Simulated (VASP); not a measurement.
# Be7S (P-6m2) in VASP: notebook

Be7S is run at these levels: PBE; tasks: single point.

All numbers are computed with VASP 6.6.1; they aren't measurements. Logs are shortened: lines on timing, memory, paths and dates and some standing lists are left out, and cuts for length are marked.

## (1) The cell of the first run

It takes space group P-6m2 (No. 187, hexagonal). The conventional cell has a = 4.461 Å, b = 4.461 Å, c = 4.391 Å, α = 90.00°, β = 90.00°, γ = 120.00°. Within 2.9 Å of Be (site symmetry mm2) lie 10 Be at 2.21 to 2.54 Å and 2 S at 2.23 Å. Be (site symmetry mm2) has 10 Be at 2.19 to 2.54 Å and 2 S at 2.56 Å within 2.9 Å. Within 3.0 Å of Be (site symmetry -6m2) lie 12 Be at 2.23 to 2.54 Å. Within 2.9 Å of S (site symmetry -6m2) lie 12 Be at 2.23 to 2.56 Å.

## (2) Single point, PBE

Contents of INCAR:

```
PREC     = Accurate       # precision mode
ENCUT    = 600            # plane-wave cutoff, eV
EDIFF    = 1E-6           # SCF threshold, eV
ISMEAR   = 0              # smearing method
SIGMA    = 0.2            # smearing width, eV
LREAL    = F              # projectors in reciprocal space
LASPH    = T              # aspherical terms in the spheres
NELM     = 120            # most SCF steps
ALGO     = Normal         # electronic algorithm
ISIF     = 2              # what is computed and relaxed
LWAVE    = F              # write WAVECAR
LCHARG   = F              # write CHGCAR
GGA      = PE             # functional
NBANDS   = 20             # bands
GGA_COMPAT= F
```

Contents of KPOINTS:

```
Automatic mesh
0
Gamma
  4 4 4
```

Contents of POSCAR:

```
Be7S
1.0
    4.4613543103      0.0000000000      0.0000000000
   -2.2306771551      3.8636461680      0.0000000000
    0.0000000000      0.0000000000      4.3909105703
Be S
7 1
Direct
   -0.0029696813      0.4985151594      0.0000000000
    0.5014848406      0.4985151594      0.0000000000
    0.5014848406      1.0029696813      0.0000000000
    0.1694695494      0.3389390988      0.5000000000
    0.1694695494      0.8305304506      0.5000000000
    0.6610609012      0.8305304506      0.5000000000
    0.6666666667      0.3333333333      0.5000000000
    0.0000000000      0.0000000000      0.0000000000
```

Potentials or basis: VASP PAW PBE potentials, release 64 (Be, S).

Command:

```
cat potpaw_PBE.64/Be/POTCAR potpaw_PBE.64/S/POTCAR > POTCAR
mpirun -np 1 vasp_std > vasp.out
```

OUTCAR:

```text
PREC = Accurate
   ENCUT = 600
   EDIFF = 1E-6
   ISMEAR = 0
   LREAL = F
   LASPH = T
   NELM = 120
   ISIF = 2
   GGA = PE

 ion  position               nearest neighbor table
   1  0.997  0.499  0.000-   2 2.21   3 2.21   8 2.23   8 2.23   2 2.25   3 2.25
   2  0.501  0.499  0.000-   3 2.21   1 2.21   8 2.23   8 2.23   3 2.25   1 2.25
   3  0.501  0.003  0.000-   2 2.21   1 2.21   8 2.23   8 2.23   2 2.25   1 2.25
   4  0.169  0.339  0.500-   5 2.19   6 2.19   7 2.23   7 2.23   5 2.27   6 2.27   8 2.56   8 2.56

   5  0.169  0.831  0.500-   4 2.19   6 2.19   7 2.23   7 2.23   4 2.27   6 2.27   8 2.56   8 2.56

   6  0.661  0.831  0.500-   5 2.19   4 2.19   7 2.23   7 2.23   5 2.27   4 2.27   8 2.56   8 2.56

   7  0.667  0.333  0.500-   6 2.23   4 2.23   5 2.23   5 2.23   6 2.23   4 2.23
   8  0.000  0.000  0.000-   1 2.23   3 2.23   2 2.23   2 2.23   1 2.23   3 2.23   5 2.56   5 2.56
                             4 2.56   4 2.56   6 2.56   6 2.56

  LATTYP: Found a hexagonal cell.
 ALAT       =     4.4613543103
 C/A-ratio  =     0.9842102341

  Lattice vectors:

 A1 = (   4.4613543103,   0.0000000000,   0.0000000000)
 A2 = (  -2.2306771551,   3.8636461680,   0.0000000000)
 A3 = (   0.0000000000,   0.0000000000,   4.3909105703)

Analysis of symmetry for initial positions (statically):
=====================================================================
 Subroutine PRICEL returns:
 Original cell was already a primitive cell.

 Routine SETGRP: Setting up the symmetry group for a
 hexagonal supercell.

 Subroutine GETGRP returns: Found 12 space group operations
 (whereof 12 operations were pure point group operations)
 out of a pool of 24 trial point group operations.

The static configuration has the point symmetry D_3h.

Analysis of symmetry for dynamics (positions and initial velocities):
=====================================================================
 Subroutine PRICEL returns:
 Original cell was already a primitive cell.

 Routine SETGRP: Setting up the symmetry group for a
 hexagonal supercell.

 Subroutine GETGRP returns: Found 12 space group operations
 (whereof 12 operations were pure point group operations)
 out of a pool of 24 trial point group operations.

The dynamic configuration has the point symmetry D_3h.

 Subroutine INISYM returns: Found 12 space group operations
 (whereof 12 operations are pure point group operations),
 and found     1 'primitive' translations

----------------------------------------------------------------------------------------

                                     Primitive cell

  volume of cell :      75.6865

  direct lattice vectors                    reciprocal lattice vectors
     4.461354310  0.000000000  0.000000000     0.224147183  0.129411436  0.000000000
    -2.230677155  3.863646168  0.000000000     0.000000000  0.258822873  0.000000000
     0.000000000  0.000000000  4.390910570     0.000000000  0.000000000  0.227743194

  length of vectors
     4.461354310  4.461354310  4.390910570     0.258822873  0.258822873  0.227743194

  position of ions in fractional coordinates (direct lattice)
     0.997030319  0.498515159  0.000000000
     0.501484841  0.498515159  0.000000000
     0.501484841  0.002969681  0.000000000
     0.169469549  0.338939099  0.500000000
     0.169469549  0.830530451  0.500000000
     0.661060901  0.830530451  0.500000000
     0.666666667  0.333333333  0.500000000
     0.000000000  0.000000000  0.000000000

  ion indices of the primitive-cell ions
   primitive index   ion index
                 1           1
                 2           2
                 3           3
                 4           4
                 5           5
                 6           6
                 7           7
                 8           8

----------------------------------------------------------------------------------------

 KPOINTS: Automatic mesh

Automatic generation of k-mesh.
 Grid dimensions read from file:
 generate k-points for:    4    4    4

 Generating k-lattice:

  Cartesian coordinates                     Fractional coordinates (reciprocal lattice)
     0.056036796  0.032352859  0.000000000     0.250000000  0.000000000  0.000000000
     0.000000000  0.064705718  0.000000000     0.000000000  0.250000000  0.000000000
     0.000000000  0.000000000  0.056935799     0.000000000  0.000000000  0.250000000

  Length of vectors
     0.064705718  0.064705718  0.056935799

  Shift w.r.t. Gamma in fractional coordinates (k-lattice)
     0.000000000  0.000000000  0.000000000

 Subroutine IBZKPT returns following result:
 ===========================================

 Found     12 irreducible k-points:

 Following reciprocal coordinates:
            Coordinates               Weight
  0.000000  0.000000  0.000000      1.000000
  0.250000 -0.000000  0.000000      6.000000
  0.500000 -0.000000  0.000000      3.000000
  0.250000  0.250000  0.000000      6.000000
  0.000000  0.000000  0.250000      2.000000
  0.250000 -0.000000  0.250000     12.000000
  0.500000 -0.000000  0.250000      6.000000
  0.250000  0.250000  0.250000     12.000000
  0.000000  0.000000  0.500000      1.000000
  0.250000 -0.000000  0.500000      6.000000
  0.500000 -0.000000  0.500000      3.000000
  0.250000  0.250000  0.500000      6.000000
   k-points           NKPTS =     12   k-points in BZ     NKDIM =     12   number of bands    NBANDS=     20
   number of dos      NEDOS =    301   number of ions     NIONS =      8
   total plane-waves  NPLWV =  46656
   dimension x,y,z NGX =    36 NGY =   36 NGZ =   36
   dimension x,y,z NGXF=    72 NGYF=   72 NGZF=   72
   ions per type =               7   1
   NGX,Y,Z   is equivalent  to a cutoff of  13.41, 13.41, 13.63 a.u.
   NGXF,Y,Z  is equivalent  to a cutoff of  26.83, 26.83, 27.26 a.u.
 SYSTEM =  unknown system
   PREC   = accura    normal or accurate (medium, high low for compatibility)
   ISTART =      0    job   : 0-new  1-cont  2-samecut
   ICHARG =      2    charge: 1-file 2-atom 10-const
   ISPIN  =      1    spin polarized calculation?
   LNONCOLLINEAR =      F non collinear calculations
   LSORBIT =      F    spin-orbit coupling
   LASPH  =      T    aspherical Exc in radial PAW
   ENCUT  =  600.0 eV  44.10 Ry    6.64 a.u.   8.91  8.91  8.77*2*pi/ulx,y,z
   NELM   =    120;   NELMIN=  2; NELMDL= -5     # of ELM steps
   EDIFF  = 0.1E-05   stopping-criterion for ELM
   LREAL  =      F    real-space projection
   EDIFFG = 0.1E-04   stopping-criterion for IOM
   NSW    =      0    number of steps for IOM
   IBRION =     -1    ionic relax: 0-MD 1-quasi-New 2-CG
   NFREE  =      0    steps in history (QN), initial steepest desc. (CG)
   ISIF   =      2    stress and relaxation
   ISYM   =      2    0-nonsym 1-usesym 2-fastsym
   POTIM  = 0.5000    time-step for ionic-motion
   TEBEG  =    0.0;   TEEND  =   0.0 temperature during run
   PSTRESS=    0.0 pullay stress
   NELECT =      20.0000    total number of electrons
   NUPDOWN=      -1.0000    fix difference up-down
   EMIN   =  10.00;   EMAX   =-10.00  energy-range for DOS
   EFERMI =   0.00;   METHOD = LEGACY
   ISMEAR =     0;   SIGMA  =   0.20  broadening in eV -4-tet -1-fermi 0-gaus
   EFERMI_NEDOS =   21; number of points for ismear=-14 and -15
   IALGO  =     38    algorithm
   IMIX   =      4    mixing-type and parameters
     AMIX     =   0.40;   BMIX     =  1.00
     AMIX_MAG =   1.60;   BMIX_MAG =  1.00
  volume/ion in A,a.u.               =       9.46        63.84
  Fermi-wavevector in a.u.,A,eV,Ry     =   1.050538  1.985230 15.015811  1.103631
  Thomas-Fermi vector in A             =   2.185546
   LORBIT       =      0    0 simple, 1 ext, 2 COOP (PROOUT), +10 PAW based schemes
   GGA     = PE    functional components
   LHFCALC =     F    Hartree Fock is set to
   AEXX    =    0.0000 exact exchange contribution
   IVDW    =     0    specifies the selected vdW correction
   LEPSILON=     F    determine dielectric tensor
   LRPA    =     F    only Hartree local field effects (RPA)
 non-spin polarized calculation
 Gauss-broadening in eV      SIGMA  =   0.20
  energy-cutoff  :      600.00
  volume of cell :       75.69
 maximum number of plane-waves:      2543
 NGX is ok and might be reduce to    36
   NGX = 17   NGY = 17   NGZ = 17

 number of electron      19.9999999 magnetization

 Free energy of the ion-electron system (eV)
  ---------------------------------------------------
  ext. energy  EPLUGINS =         0.00000000
  ---------------------------------------------------
  free energy    TOTEN  =       -28.15392844 eV

  energy without entropy =      -28.12935211  energy(sigma->0) =      -28.14164027

 E-fermi :   7.6676     XC(G=0): -10.4904

 val. band max:        7.6549836241   @ k =   0.2500  -0.0000   0.0000
 cond. band min:       7.8182284728   @ k =   0.2500   0.2500   0.0000
 fundamental gap:      0.1632448487
 Fermi energy:         7.6675945045

 k-point     1 :       0.0000    0.0000    0.0000
  band No.  band energies     occupation
      1      -8.8455      2.00000
      2      -0.3598      2.00000
      3      -0.2838      2.00000
      4      -0.2838      2.00000
      5      -0.1685      2.00000
      6       3.1152      2.00000
[... 12 lines left out ...]
     19      12.7660      0.00000
     20      12.8479      0.00000

 k-point     2 :       0.2500   -0.0000    0.0000
  band No.  band energies     occupation
      1      -8.7294      2.00000
      2      -1.9718      2.00000
      3      -0.4096      2.00000
      4       0.2812      2.00000
      5       1.0108      2.00000
      6       2.3166      2.00000
[... 12 lines left out ...]
     19      13.6309      0.00000
     20      14.4172      0.00000
[... 189 lines left out ...]
      3      -1.2513      2.00000
      4      -0.2150      2.00000
      5       0.0700      2.00000
      6       2.2142      2.00000
[... 12 lines left out ...]
     19      13.2449      0.00000
     20      13.8236      0.00000

 k-point    12 :       0.2500    0.2500    0.5000
  band No.  band energies     occupation
      1      -8.4490      2.00000
      2      -1.6504      2.00000
      3      -1.3563      2.00000
      4      -0.8808      2.00000
      5       0.7422      2.00000
      6       1.5109      2.00000
[... 12 lines left out ...]
     19      13.4074      0.00000
     20      13.8904      0.00000

------------------------ aborting loop because EDIFF is reached ----------------------------------------

  FORCE on cell =-STRESS in cart. coord.  units (eV):
  Direction    XX          YY          ZZ          XY          YZ          ZX
  --------------------------------------------------------------------------------------
  -------------------------------------------------------------------------------------
  Total        0.0489523      0.0489523      0.0428396      0.0000000      0.0000000     -0.0000000
  in kB        1.0362504      1.0362504      0.9068539      0.0000000      0.0000000     -0.0000000
  external PRESSURE =       0.9931183 kB  Pullay stress =       0.0000000 kB

 VOLUME and BASIS-vectors are now :
 -----------------------------------------------------------------------------
  energy-cutoff  :      600.00
  volume of cell :       75.69
      direct lattice vectors                 reciprocal lattice vectors
     4.461354310  0.000000000  0.000000000     0.224147183  0.129411436  0.000000000
    -2.230677155  3.863646168  0.000000000     0.000000000  0.258822873  0.000000000
     0.000000000  0.000000000  4.390910570     0.000000000  0.000000000  0.227743194

 POSITION                                       TOTAL-FORCE (eV/Angst)
 -----------------------------------------------------------------------------------
      3.33608      1.92609      0.00000         0.012635      0.007295      0.000000
      1.12528      1.92609      0.00000        -0.012635      0.007295      0.000000
      2.23068      0.01147      0.00000        -0.000000     -0.014589      0.000000
      0.00000      1.30954      2.19546         0.000000      0.018779     -0.000000
     -1.09658      3.20888      2.19546         0.016263     -0.009389      0.000000
      1.09658      3.20888      2.19546        -0.016263     -0.009389      0.000000
      2.23068      1.28788      2.19546         0.000000     -0.000000      0.000000
      0.00000      0.00000      0.00000         0.000000     -0.000000      0.000000
 -----------------------------------------------------------------------------------
    total drift:                               -0.000000      0.000000      0.000000

  FREE ENERGIE OF THE ION-ELECTRON SYSTEM (eV)
  ---------------------------------------------------
  free  energy   TOTEN  =       -28.1539284358 eV

  energy  without entropy=      -28.1293521093  energy(sigma->0) =      -28.14164027
```

It took 15 s on 1 thread of AMD EPYC 9R45 (Zen 5), shared host; peak memory 0.17 GiB.

What came out:

```
Free energy            : -28.1539 eV
Pressure               : 0.1 GPa
Largest force          : 0.019 eV/Å
Band gap on the k mesh : zero (band 10 reaches 8.51 eV, above the bottom of band 11 at 5.74 eV)
```

Forces in eV/Å, atoms in the order of the input:
```
Be   0.013  0.007  0.000
Be  -0.013  0.007  0.000
Be   0.000 -0.015  0.000
Be   0.000  0.019  0.000
Be   0.016 -0.009  0.000
Be  -0.016 -0.009  0.000
Be   0.000  0.000  0.000
S    0.000  0.000  0.000
```

Caveat: the k points lie up to 0.41 Å⁻¹ apart.

(Continued in part 2 of 2.)
